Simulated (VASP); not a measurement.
# Mo (Im-3m) in VASP: further runs, part 2 of 2

VASP 6.6.1. The steps go on from the part before.

## (3) Single point, PBE, non-collinear spin, zero start, spin-orbit coupling

File INCAR:

```
PREC = Accurate ; ENCUT = 520
EDIFF = 1E-7 ; ISMEAR = 0
SIGMA = 0.05 ; LREAL = F
LASPH = T ; NELM = 150
ALGO = Normal ; ISIF = 2
LWAVE = F ; LCHARG = F
MAGMOM = 0 0 0 ; LORBIT = 11
LSORBIT = T ; GGA_COMPAT = F
LORBMOM = T ; LMAXMIX = 4
GGA = PE ; NBANDS = 25
```

File KPOINTS:

```
regular mesh
0
Gamma
  18 18 18
```

File POSCAR:

```
Mo
1.0
   -1.5802859155      1.5802859155      1.5802859155
    1.5802859155     -1.5802859155      1.5802859155
    1.5802859155      1.5802859155     -1.5802859155
Mo
1
Direct
    0.0000000000      0.0000000000      0.0000000000
```

Potentials or basis: VASP PAW PBE potentials, release 64 (Mo_sv).

On the command line:

```sh
> cat potpaw_PBE.64/Mo_sv/POTCAR > POTCAR
> mpirun -np 1 vasp_ncl > vasp.out
```

OUTCAR:

```text
PREC = Accurate
   ENCUT = 520
   EDIFF = 1E-7
   ISMEAR = 0
   LREAL = F
   LASPH = T
   NELM = 150
   ISIF = 2
   LORBIT = 11
   LSORBIT = T
   GGA = PE

 ion  position               nearest neighbor table
   1  0.000  0.000  0.000-

  LATTYP: Found a body centered cubic cell.
 ALAT       =     3.1605718310

  Lattice vectors:

 A1 = (  -1.5802859155,   1.5802859155,   1.5802859155)
 A2 = (   1.5802859155,  -1.5802859155,   1.5802859155)
 A3 = (   1.5802859155,   1.5802859155,  -1.5802859155)

Analysis of symmetry for initial positions (statically):
=====================================================================
 Subroutine PRICEL returns:
 Original cell was already a primitive cell.

 Routine SETGRP: Setting up the symmetry group for a
 body centered cubic supercell.

 Subroutine GETGRP returns: Found 48 space group operations
 (whereof 48 operations were pure point group operations)
 out of a pool of 48 trial point group operations.

The static configuration has the point symmetry O_h .

Analysis of symmetry for dynamics (positions and initial velocities):
=====================================================================
 Subroutine PRICEL returns:
 Original cell was already a primitive cell.

 Routine SETGRP: Setting up the symmetry group for a
 body centered cubic supercell.

 Subroutine GETGRP returns: Found 48 space group operations
 (whereof 48 operations were pure point group operations)
 out of a pool of 48 trial point group operations.

The dynamic configuration has the point symmetry O_h .

Analysis of structural, dynamic, and magnetic symmetry:
=====================================================================
 Subroutine PRICEL returns:
 Original cell was already a primitive cell.

 Routine SETGRP: Setting up the symmetry group for a
 body centered cubic supercell.

 Subroutine GETGRP returns: Found 48 space group operations
 (whereof 48 operations were pure point group operations)
 out of a pool of 48 trial point group operations.

The overall configuration has the point symmetry O_h .

 Subroutine INISYM returns: Found 48 space group operations
 (whereof 48 operations are pure point group operations),
 and found     1 'primitive' translations

----------------------------------------------------------------------------------------

                                     Primitive cell

  volume of cell :      15.7858

  direct lattice vectors                    reciprocal lattice vectors
    -1.580285915  1.580285915  1.580285915     0.000000000  0.316398441  0.316398441
     1.580285915 -1.580285915  1.580285915     0.316398441  0.000000000  0.316398441
     1.580285915  1.580285915 -1.580285915     0.316398441  0.316398441  0.000000000

  length of vectors
     2.737135496  2.737135496  2.737135496     0.447454966  0.447454966  0.447454966

  position of ions in fractional coordinates (direct lattice)
     0.000000000  0.000000000  0.000000000

  ion indices of the primitive-cell ions
   primitive index   ion index
                 1           1
[... 95 lines left out ...]
  Thomas-Fermi vector in A             =   2.674247
   LORBIT       =     11    0 simple, 1 ext, 2 COOP (PROOUT), +10 PAW based schemes
   GGA     = PE    functional components
   LHFCALC =     F    Hartree Fock is set to
   AEXX    =    0.0000 exact exchange contribution
   IVDW    =     0    specifies the selected vdW correction
   LEPSILON=     F    determine dielectric tensor
   LRPA    =     F    only Hartree local field effects (RPA)
 Gauss-broadening in eV      SIGMA  =   0.05
  energy-cutoff  :      520.00
  volume of cell :       15.79
 maximum number of plane-waves:       876
   NGX = 11   NGY = 11   NGZ = 11

 number of electron      14.0000000 magnetization       0.0000000      0.0000000      0.0000000

 number of electron      14.0000004 magnetization      -0.0000000      0.0000000     -0.0000000

 number of electron      14.0000004 magnetization       0.0000000     -0.0000000      0.0000000

 Free energy of the ion-electron system (eV)
  ---------------------------------------------------
  ext. energy  EPLUGINS =         0.00000000
  ---------------------------------------------------
  free energy    TOTEN  =       -11.03715924 eV

  energy without entropy =      -11.03643412  energy(sigma->0) =      -11.03679668

 E-fermi :  12.4402     XC(G=0): -13.3348

 val. band max:       12.4339861775   @ k =   0.3889   0.1111   0.0000
 cond. band min:      12.4501749632   @ k =  -0.3889   0.4444   0.2778
 fundamental gap:      0.0161887857
 Fermi energy:        12.4402434562

 k-point     1 :       0.0000    0.0000    0.0000
  band No.  band energies     occupation
      1     -48.8413      1.00000
      2     -48.8413      1.00000
      3     -23.8283      1.00000
      4     -23.8283      1.00000
      5     -21.3013      1.00000
      6     -21.3013      1.00000
[... 661 lines left out ...]
     24      25.1809      0.00000
     25      29.3185      0.00000

 [... further k-points ...]

------------------------ aborting loop because EDIFF is reached ----------------------------------------

  FORCE on cell =-STRESS in cart. coord.  units (eV):
  Direction    XX          YY          ZZ          XY          YZ          ZX
  --------------------------------------------------------------------------------------
  -------------------------------------------------------------------------------------
  Total        0.0495751      0.0495751      0.0495751      0.0000000      0.0000000      0.0000000
  in kB        5.0316160      5.0316160      5.0316160      0.0000000      0.0000000      0.0000000
  external PRESSURE =       5.0316160 kB  Pullay stress =       0.0000000 kB

 VOLUME and BASIS-vectors are now :
 -----------------------------------------------------------------------------
  energy-cutoff  :      520.00
  volume of cell :       15.79
      direct lattice vectors                 reciprocal lattice vectors
    -1.580285915  1.580285915  1.580285915     0.000000000  0.316398441  0.316398441
     1.580285915 -1.580285915  1.580285915     0.316398441  0.000000000  0.316398441
     1.580285915  1.580285915 -1.580285915     0.316398441  0.316398441  0.000000000

 POSITION                                       TOTAL-FORCE (eV/Angst)
 -----------------------------------------------------------------------------------
      0.00000      0.00000      0.00000         0.000000     -0.000000      0.000000
 -----------------------------------------------------------------------------------
    total drift:                                0.000000     -0.000000      0.000000

  FREE ENERGIE OF THE ION-ELECTRON SYSTEM (eV)
  ---------------------------------------------------
  free  energy   TOTEN  =       -11.0371592447 eV

  energy  without entropy=      -11.0364341193  energy(sigma->0) =      -11.03679668

 orbital moment (x)

 # of ion     p       d       tot
 ----------------------------------------
  1        -0.000   0.000   0.000
 ----------------------------------------
           -0.000   0.000   0.000

 orbital moment (y)

 # of ion     p       d       tot
 ----------------------------------------
  1        -0.000   0.000   0.000
 ----------------------------------------
           -0.000   0.000   0.000

 orbital moment (z)

 # of ion     p       d       tot
 ----------------------------------------
  1         0.000   0.000   0.000
 ----------------------------------------
            0.000   0.000   0.000

 Spin-Orbit-Coupling matrix elements

 Ion:    1  E_soc:     -0.2061084
 l=   1
     0.0000000    -0.0301278    -0.0301278
    -0.0301278     0.0000000    -0.0301278
    -0.0301278    -0.0301278     0.0000000
 l=   2
     0.0000000    -0.0011108     0.0000000    -0.0011108    -0.0031128
    -0.0011108     0.0000000    -0.0023346    -0.0011108    -0.0007782
     0.0000000    -0.0023346     0.0000000    -0.0023346     0.0000000
    -0.0011108    -0.0011108    -0.0023346     0.0000000    -0.0007782
    -0.0031128    -0.0007782     0.0000000    -0.0007782     0.0000000
 l=   3
     0.0000000     0.0000000     0.0000000     0.0000000     0.0000000     0.0000000     0.0000000
     0.0000000     0.0000000     0.0000000     0.0000000     0.0000000     0.0000000     0.0000000
     0.0000000     0.0000000     0.0000000     0.0000000     0.0000000     0.0000000     0.0000000
     0.0000000     0.0000000     0.0000000     0.0000000     0.0000000     0.0000000     0.0000000
     0.0000000     0.0000000     0.0000000     0.0000000     0.0000000     0.0000000     0.0000000
     0.0000000     0.0000000     0.0000000     0.0000000     0.0000000     0.0000000     0.0000000
     0.0000000     0.0000000     0.0000000     0.0000000     0.0000000     0.0000000     0.0000000

 total charge

# of ion       s       p       d       tot
------------------------------------------
    1        2.378   6.203   3.899  12.481

 magnetization (x)

# of ion       s       p       d       tot
------------------------------------------
    1        0.000   0.000   0.000   0.000

 magnetization (y)

# of ion       s       p       d       tot
------------------------------------------
    1       -0.000   0.000   0.000   0.000

 magnetization (z)

# of ion       s       p       d       tot
------------------------------------------
    1       -0.000   0.000   0.000  -0.000
```

OSZICAR:

```text
N       E                     dE             d eps       ncg     rms          rms(c)
DAV:   1     0.136231914640E+03    0.13623E+03   -0.81279E+03  9766   0.117E+03
DAV:   2    -0.907834729645E+01   -0.14531E+03   -0.14031E+03 11239   0.380E+02
DAV:   3    -0.116918484542E+02   -0.26135E+01   -0.25921E+01 11021   0.522E+01
DAV:   4    -0.117012045433E+02   -0.93561E-02   -0.93548E-02 11032   0.342E+00
DAV:   5    -0.117012804892E+02   -0.75946E-04   -0.75944E-04 10969   0.272E-01    0.144E+01
DAV:   6    -0.111187985681E+02    0.58248E+00   -0.77908E-01 10226   0.109E+01    0.390E+00
DAV:   7    -0.110408740551E+02    0.77925E-01   -0.15250E-01 11247   0.454E+00    0.107E+00
DAV:   8    -0.110375043530E+02    0.33697E-02   -0.24814E-03 10212   0.622E-01    0.800E-01
DAV:   9    -0.110371280056E+02    0.37635E-03   -0.67153E-04 10848   0.339E-01    0.108E-01
DAV:  10    -0.110371529840E+02   -0.24978E-04   -0.84565E-06 10965   0.375E-02    0.644E-02
DAV:  11    -0.110371596303E+02   -0.66463E-05   -0.71794E-06 10346   0.323E-02    0.461E-03
DAV:  12    -0.110371593054E+02    0.32485E-06   -0.18890E-07 11193   0.519E-03    0.106E-03
DAV:  13    -0.110371592447E+02    0.60789E-07   -0.48052E-09  5418   0.903E-04
   1 F= -.11037159E+02 E0= -.11036797E+02  d E =-.725125E-03  mag=     0.0000    -0.0000     0.0000
```

stdout:

```text
POSCAR found type information on POSCAR Mo
 POSCAR found :  1 types and       1 ions
 scaLAPACK will be used
 LDA part: xc-table for (Slater+PW92), standard interpolation
 POSCAR, INCAR and KPOINTS ok, starting setup
 FFT: planning ... GRIDC
 FFT: planning ... GRID_SOFT
 FFT: planning ... GRID
 WAVECAR not read
 entering main loop
```

Run time: 51 s. Hardware: 1 thread of Intel Xeon 6975P-C (Granite Rapids), shared host; peak memory 0.23 GiB.

What came out:

```
Free energy                                           : -11.0372 eV
Pressure                                              : 0.5 GPa
Net moment                                            : 0.00 μB per cell
Valence electrons inside the program's atomic spheres : Mo 12.48
```

Moments on the atoms (μB; x, y, z):
```
Mo  0.00 0.00 0.00
```
